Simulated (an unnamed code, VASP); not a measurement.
## AlNi3 in VASP and in the unnamed code

Contents of INCAR:

```
ALGO = Fast
EDIFF = 1E-7
ENCUT = 520
GGA = PS
ISIF = 2
ISMEAR = 0
LASPH = True
LCHARG = False
LREAL = False
LWAVE = False
NBANDS = 24
NELM = 100
PREC = Accurate
SIGMA = 0.15
```

The input KPOINTS:

```
k-points
0
Gamma
  14 14 14
```

The input POSCAR:

```
AlNi3
1.0
    0.1389242359      2.8990083939      2.8990083939
    2.8990083939      0.1389242359      2.8990083939
    2.8990083939      2.8990083939      0.1389242359
Al Ni
1 3
Direct
    0.5000000000      0.5000000000      0.5000000000
    0.2500000000      0.2500000000      0.2500000000
    0.0000000000      0.0000000000      0.0000000000
    0.7500000000      0.7500000000      0.7500000000
```

Input for the unnamed code:

```yaml
crystal:
  lattice:
    - [0.1389242359, 2.8990083939, 2.8990083939]
    - [2.8990083939, 0.1389242359, 2.8990083939]
    - [2.8990083939, 2.8990083939, 0.1389242359]
  atoms:
    - { symbol: Al, position: [0.5, 0.5, 0.5] }
    - { symbol: Ni, position: [0.25, 0.25, 0.25] }
    - { symbol: Ni, position: [0.0, 0.0, 0.0] }
    - { symbol: Ni, position: [0.75, 0.75, 0.75] }
basis:
  ecutwfc: 520.0
kpoints:
  mp_grid: { grid: [14, 14, 14] }
hamiltonian:
  xc: pbesol
  pseudopotentials: { kind: paw, paw: { folder: soft_1 } }
scf:
  occupations: { method: gaussian, width: 0.15 }
output:
  forces: true
  stress: true
  eigenvalues: true
```

Alike in both runs: task single point; functional PBEsol; k mesh 14 × 14 × 14; occupations gaussian, width 0.15 eV; no spin polarisation.

```csv
,VASP,unnamed code
version,VASP 6.6.1,unnamed code
potentials or method,"VASP PAW PBE potentials, release 64 (Al, Ni)","scalar-relativistic, plane waves, PAW"
plane-wave cutoff (eV),520,520
valence electrons in the cell,33,57
```

```csv
,VASP,unnamed code,unnamed code less VASP
gap on the k mesh at the Fermi level (eV),none,none,-
pressure (GPa),-4.6,-4.8,-0.13
"traceless stress, the component that is largest in VASP (GPa)",-5.76,-5.81,-0.050
rms of the force components (eV/Å),0.024,0.027,+0.0024
```

VASP's potentials were made for PBE, not for PBEsol, and the unnamed code warns of the same on its side. Atom by atom the forces differ by 0.002 eV/Å (rms over components). A gap of «none» marks a metal or a gap that the smearing closes. The functional is the same, so the differences come from potentials, cutoffs and numerics. VASP's potentials hold 33 valence electrons a cell and the unnamed code's 57, so a difference there can come from the potentials and not from the codes.

Time and hardware:

- unnamed code: 8 s of wall time on 4 threads of an AMD EPYC 7R43 (Zen 3), started by `dft run input.yaml --threads 4 --pin off --max-ram 8192MiB --backend cpu --events-out ev --progress --plain --runs-dir out`.

Each time is that of a single run on a host shared with other jobs, which can slow it. A run may also have computed things that aren't shown. The unnamed code was a development build. These times show the scale of the cost.
